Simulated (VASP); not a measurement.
# K in VASP: single point with PBE

Aim: the single point of K with PBE.

All numbers are computed with VASP 6.6.1; they aren't measurements. Logs are shortened: lines on timing, memory, paths and dates and some standing lists are left out, and cuts for length are marked.

### Step 1. The cell of the first run

The cell holds a sublattice, 1 atom: a = 3.988 Å, b = 3.988 Å, c = 3.988 Å, α = 90.00°, β = 90.00°, γ = 90.00°.

### Step 2. Single point, PBE

INCAR

```
SYSTEM = K
PREC     = Accurate       ! precision mode
ENCUT    = 400            ! plane-wave cutoff, eV
EDIFF    = 1E-6           ! SCF threshold, eV
ISMEAR   = 0              ! smearing method
SIGMA    = 0.1            ! smearing width, eV
LREAL    = .False.        ! projectors in reciprocal space
LASPH    = .True.         ! aspherical terms in the spheres
NELM     = 120            ! most SCF steps
ALGO     = Normal         ! electronic algorithm
ISIF     = 2              ! what is computed and relaxed
LWAVE    = .False.        ! write WAVECAR
LCHARG   = .True.         ! write CHGCAR
GGA      = PE             ! functional
LELF     = .True.         ! ELF
LVHAR    = .True.       
NBANDS   = 10             ! bands
GGA_COMPAT= .False.
```

KPOINTS

```
Automatic mesh
0
Gamma
  6 6 6
  0 0 0
```

POSCAR

```
K
1.0
    3.9883000000      0.0000000000      0.0000000000
    0.0000000000      3.9883000000      0.0000000000
    0.0000000000      0.0000000000      3.9883000000
K
1
Direct
    0.5000000000      0.5000000000      0.5000000000
```

Potentials or basis: VASP PAW PBE potentials, release 64 (K_sv).

Command:

```sh
> cat potpaw_PBE.64/K_sv/POTCAR > POTCAR
> mpirun -np 1 vasp_std > vasp.out
```

OUTCAR:

```text
SYSTEM = K
   PREC = Accurate
   ENCUT = 400
   EDIFF = 1E-6
   ISMEAR = 0
   LREAL = .False.
   LASPH = .True.
   NELM = 120
   ISIF = 2
   GGA = PE

 ion  position               nearest neighbor table
   1  0.500  0.500  0.500-

  LATTYP: Found a simple cubic cell.
 ALAT       =     3.9883000000

  Lattice vectors:

 A1 = (   3.9883000000,   0.0000000000,   0.0000000000)
 A2 = (   0.0000000000,   3.9883000000,   0.0000000000)
 A3 = (   0.0000000000,   0.0000000000,   3.9883000000)

Analysis of symmetry for initial positions (statically):
=====================================================================
 Subroutine PRICEL returns:
 Original cell was already a primitive cell.

 Routine SETGRP: Setting up the symmetry group for a
 simple cubic supercell.

 Subroutine GETGRP returns: Found 48 space group operations
 (whereof 48 operations were pure point group operations)
 out of a pool of 48 trial point group operations.

The static configuration has the point symmetry O_h .

Analysis of symmetry for dynamics (positions and initial velocities):
=====================================================================
 Subroutine PRICEL returns:
 Original cell was already a primitive cell.

 Routine SETGRP: Setting up the symmetry group for a
 simple cubic supercell.

 Subroutine GETGRP returns: Found 48 space group operations
 (whereof 48 operations were pure point group operations)
 out of a pool of 48 trial point group operations.

The dynamic configuration has the point symmetry O_h .

 Subroutine INISYM returns: Found 48 space group operations
 (whereof 48 operations are pure point group operations),
 and found     1 'primitive' translations

----------------------------------------------------------------------------------------

                                     Primitive cell

  volume of cell :      63.4400

  direct lattice vectors                    reciprocal lattice vectors
     3.988300000  0.000000000  0.000000000     0.250733395  0.000000000  0.000000000
     0.000000000  3.988300000  0.000000000     0.000000000  0.250733395  0.000000000
     0.000000000  0.000000000  3.988300000     0.000000000  0.000000000  0.250733395

  length of vectors
     3.988300000  3.988300000  3.988300000     0.250733395  0.250733395  0.250733395

  position of ions in fractional coordinates (direct lattice)
     0.500000000  0.500000000  0.500000000

  ion indices of the primitive-cell ions
   primitive index   ion index
                 1           1

----------------------------------------------------------------------------------------

 KPOINTS: Automatic mesh

Automatic generation of k-mesh.
 Grid dimensions read from file:
 generate k-points for:    6    6    6

 Generating k-lattice:

  Cartesian coordinates                     Fractional coordinates (reciprocal lattice)
     0.041788899  0.000000000  0.000000000     0.166666667  0.000000000  0.000000000
     0.000000000  0.041788899  0.000000000     0.000000000  0.166666667  0.000000000
     0.000000000  0.000000000  0.041788899     0.000000000  0.000000000  0.166666667

  Length of vectors
     0.041788899  0.041788899  0.041788899

  Shift w.r.t. Gamma in fractional coordinates (k-lattice)
     0.000000000  0.000000000  0.000000000

 Subroutine IBZKPT returns following result:
 ===========================================

 Found     20 irreducible k-points:

 Following reciprocal coordinates:
            Coordinates               Weight
  0.000000  0.000000  0.000000      1.000000
  0.166667  0.000000  0.000000      6.000000
  0.333333  0.000000  0.000000      6.000000
  0.500000  0.000000  0.000000      3.000000
  0.166667  0.166667  0.000000     12.000000
  0.333333  0.166667  0.000000     24.000000
[... 12 lines left out ...]
  0.500000  0.500000  0.333333      6.000000
  0.500000  0.500000  0.500000      1.000000
   k-points           NKPTS =     20   k-points in BZ     NKDIM =     20   number of bands    NBANDS=     10
   number of dos      NEDOS =    301   number of ions     NIONS =      1
   total plane-waves  NPLWV =  21952
   dimension x,y,z NGX =    28 NGY =   28 NGZ =   28
   dimension x,y,z NGXF=    56 NGYF=   56 NGZF=   56
   ions per type =               1
   NGX,Y,Z   is equivalent  to a cutoff of  11.67, 11.67, 11.67 a.u.
   NGXF,Y,Z  is equivalent  to a cutoff of  23.34, 23.34, 23.34 a.u.
 SYSTEM =  K
   PREC   = accura    normal or accurate (medium, high low for compatibility)
   ISTART =      0    job   : 0-new  1-cont  2-samecut
   ICHARG =      2    charge: 1-file 2-atom 10-const
   ISPIN  =      1    spin polarized calculation?
   LNONCOLLINEAR =      F non collinear calculations
   LSORBIT =      F    spin-orbit coupling
   LASPH  =      T    aspherical Exc in radial PAW
   ENCUT  =  400.0 eV  29.40 Ry    5.42 a.u.   6.50  6.50  6.50*2*pi/ulx,y,z
   NELM   =    120;   NELMIN=  2; NELMDL= -5     # of ELM steps
   EDIFF  = 0.1E-05   stopping-criterion for ELM
   LREAL  =      F    real-space projection
   EDIFFG = 0.1E-04   stopping-criterion for IOM
   NSW    =      0    number of steps for IOM
   IBRION =     -1    ionic relax: 0-MD 1-quasi-New 2-CG
   NFREE  =      0    steps in history (QN), initial steepest desc. (CG)
   ISIF   =      2    stress and relaxation
   ISYM   =      2    0-nonsym 1-usesym 2-fastsym
   POTIM  = 0.5000    time-step for ionic-motion
   TEBEG  =    0.0;   TEEND  =   0.0 temperature during run
   PSTRESS=    0.0 pullay stress
   NELECT =       9.0000    total number of electrons
   NUPDOWN=      -1.0000    fix difference up-down
   EMIN   =  10.00;   EMAX   =-10.00  energy-range for DOS
   EFERMI =   0.00;   METHOD = LEGACY
   ISMEAR =     0;   SIGMA  =   0.10  broadening in eV -4-tet -1-fermi 0-gaus
   EFERMI_NEDOS =   21; number of points for ismear=-14 and -15
   IALGO  =     38    algorithm
   IMIX   =      4    mixing-type and parameters
     AMIX     =   0.40;   BMIX     =  1.00
     AMIX_MAG =   1.60;   BMIX_MAG =  1.00
  volume/ion in A,a.u.               =      63.44       428.11
  Fermi-wavevector in a.u.,A,eV,Ry     =   0.853823  1.613492  9.918834  0.729014
  Thomas-Fermi vector in A             =   1.970325
   LORBIT       =      0    0 simple, 1 ext, 2 COOP (PROOUT), +10 PAW based schemes
   GGA     = PE    functional components
   LHFCALC =     F    Hartree Fock is set to
   AEXX    =    0.0000 exact exchange contribution
   IVDW    =     0    specifies the selected vdW correction
   LEPSILON=     F    determine dielectric tensor
   LRPA    =     F    only Hartree local field effects (RPA)
 non-spin polarized calculation
 Gauss-broadening in eV      SIGMA  =   0.10
  energy-cutoff  :      400.00
  volume of cell :       63.44
 maximum number of plane-waves:      1189
 NGX is ok and might be reduce to    28

 number of electron       8.9999999 magnetization

 Free energy of the ion-electron system (eV)
  ---------------------------------------------------
  ext. energy  EPLUGINS =         0.00000000
  ---------------------------------------------------
  free energy    TOTEN  =        -0.89893822 eV

  energy without entropy =       -0.89188866  energy(sigma->0) =       -0.89541344

 E-fermi :   0.3327     XC(G=0):  -6.0152

 val. band max:        0.3283623369   @ k =   0.3333   0.3333   0.1667
 cond. band min:       0.4563582250   @ k =   0.5000   0.0000   0.0000
 fundamental gap:      0.1279958881
 Fermi energy:         0.3327359884

 k-point     1 :       0.0000    0.0000    0.0000
  band No.  band energies     occupation
      1     -32.0177      2.00000
      2     -15.4245      2.00000
      3     -15.4245      2.00000
      4     -15.4245      2.00000
      5      -2.1062      2.00000
      6       3.1666      0.00000
      7       3.1666      0.00000
      8       6.9247      0.00000
      9       6.9247      0.00000
     10       6.9247      0.00000

 k-point     2 :       0.1667    0.0000    0.0000
  band No.  band energies     occupation
      1     -32.0148      2.00000
      2     -15.4692      2.00000
      3     -15.4207      2.00000
      4     -15.4207      2.00000
      5      -1.7988      2.00000
      6       2.9524      0.00000
      7       3.3092      0.00000
      8       6.1558      0.00000
      9       6.1558      0.00000
     10       6.8032      0.00000

 k-point     3 :       0.3333    0.0000    0.0000
  band No.  band energies     occupation
      1     -32.0092      2.00000
      2     -15.5569      2.00000
      3     -15.4130      2.00000
      4     -15.4130      2.00000
      5      -0.9319      2.00000
      6       1.8727      0.00000
      7       3.6441      0.00000
      8       5.4443      0.00000
      9       5.4443      0.00000
     10       6.9567      0.00000

 k-point     4 :       0.5000    0.0000    0.0000
  band No.  band energies     occupation
      1     -32.0064      2.00000
      2     -15.5999      2.00000
      3     -15.4092      2.00000
      4     -15.4092      2.00000
      5       0.2821      1.52637
      6       0.4564      0.08042
      7       3.8483      0.00000
      8       5.1888      0.00000
      9       5.1888      0.00000
     10       7.0954      0.00000
[... 170 lines left out ...]
 k-point    18 :       0.5000    0.3333    0.3333
  band No.  band energies     occupation
      1     -31.9901      2.00000
      2     -15.5644      2.00000
      3     -15.5210      2.00000
      4     -15.5175      2.00000
      5       1.5797      0.00000
      6       2.3435      0.00000
      7       2.9431      0.00000
      8       4.6471      0.00000
      9       4.8391      0.00000
     10       5.3750      0.00000

 k-point    19 :       0.5000    0.5000    0.3333
  band No.  band energies     occupation
      1     -31.9874      2.00000
      2     -15.5587      2.00000
      3     -15.5587      2.00000
      4     -15.5141      2.00000
      5       2.0067      0.00000
      6       2.5961      0.00000
      7       2.5961      0.00000
      8       4.4212      0.00000
      9       5.5521      0.00000
     10       5.5533      0.00000

 k-point    20 :       0.5000    0.5000    0.5000
  band No.  band energies     occupation
      1     -31.9847      2.00000
      2     -15.5531      2.00000
      3     -15.5531      2.00000
      4     -15.5531      2.00000
      5       2.5028      0.00000
      6       2.5028      0.00000
      7       2.5028      0.00000
      8       4.8477      0.00000
      9       5.5428      0.00000
     10       5.5428      0.00000

------------------------ aborting loop because EDIFF is reached ----------------------------------------

  FORCE on cell =-STRESS in cart. coord.  units (eV):
  Direction    XX          YY          ZZ          XY          YZ          ZX
  --------------------------------------------------------------------------------------
  -------------------------------------------------------------------------------------
  Total        0.3585370      0.3585370      0.3585370      0.0000000      0.0000000      0.0000000
  in kB        9.0548481      9.0548481      9.0548481      0.0000000      0.0000000      0.0000000
  external PRESSURE =       9.0548481 kB  Pullay stress =       0.0000000 kB

 VOLUME and BASIS-vectors are now :
 -----------------------------------------------------------------------------
  energy-cutoff  :      400.00
  volume of cell :       63.44
      direct lattice vectors                 reciprocal lattice vectors
     3.988300000  0.000000000  0.000000000     0.250733395  0.000000000  0.000000000
     0.000000000  3.988300000  0.000000000     0.000000000  0.250733395  0.000000000
     0.000000000  0.000000000  3.988300000     0.000000000  0.000000000  0.250733395

 POSITION                                       TOTAL-FORCE (eV/Angst)
 -----------------------------------------------------------------------------------
      1.99415      1.99415      1.99415         0.000000      0.000000      0.000000
 -----------------------------------------------------------------------------------
    total drift:                                0.000000      0.000000      0.000000

  FREE ENERGIE OF THE ION-ELECTRON SYSTEM (eV)
  ---------------------------------------------------
  free  energy   TOTEN  =        -0.8989382156 eV

  energy  without entropy=       -0.8918886641  energy(sigma->0) =       -0.89541344
```

Run time: 6 s. Hardware: 1 thread of AMD EPYC 7R13 (Zen 3), shared host; peak memory 0.12 GiB.

Results:

```yaml
Free_energy: -0.8989 eV
Pressure: 0.9 GPa
Band_gap_on_the_k_mesh: zero (an odd number of electrons rules out a gap without spin polarisation)
```

The gap in the log of VASP goes by the Fermi energy; the results here count the filled bands.